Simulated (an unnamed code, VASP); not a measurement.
One calculation of Ca3CdF8, two programs

```xyz
12
Lattice="3.8395 -5.4268 0.0000 3.8395 5.4268 0.0000 0.0000 0.0000 3.8351" Properties=species:S:1:pos:R:3 pbc="T T T"
Cd    0.0000    0.0000    0.0000
F     3.8395    1.3607    1.9176
F     3.8395    4.0773    1.9176
F     5.7664   -1.3543    0.0000
F     5.7664    1.3543    0.0000
F     1.9126   -1.3543    0.0000
F     1.9126    1.3543    0.0000
F     3.8395   -4.0773    1.9176
F     3.8395   -1.3607    1.9176
Ca    1.9197   -2.7134    1.9176
Ca    1.9197    2.7134    1.9176
Ca    3.8395    0.0000    0.0000
```

Alike in both runs: task single point; functional PBE0; k mesh 2 × 2 × 4; no spin polarisation.

|  | VASP | unnamed code |
| --- | --- | --- |
| version | VASP 6.6.1 | unnamed code |
| potentials or method | VASP PAW PBE potentials, release 64 (Cd, F, Ca_sv) | plane waves, PAW |
| plane-wave cutoff (eV) | 520 | 420 |
| occupations | gaussian, width 0.01 eV | fixed |
| valence electrons in the cell | 98 | 106 |

The unnamed code gave:

* gap on the k mesh at the Fermi level (eV): 8.21
* pressure (GPa): 1.3
* rms of the force components (eV/Å): 0.004

What did VASP give for the same quantities?

gap on the k mesh at the Fermi level (eV): 8.19; pressure (GPa): 1.7; rms of the force components (eV/Å): 0.010.

VASP's potentials hold 98 valence electrons a cell and the unnamed code's 106, so a difference there can come from the potentials and not from the codes. The unnamed code's warnings: stress exchange threshold loose, stress scf threshold loose.

The k mesh is coarse, so the values compare programs but aren't converged.

How long it took:

- unnamed code: 24 s of wall time on 1 NVIDIA H100 GPU, with 2 threads of an AMD EPYC 7R13 (Zen 3).

Each time is that of a single run on a shared host, so it is rough. A run may also have computed things that aren't shown. The unnamed code was a development build.
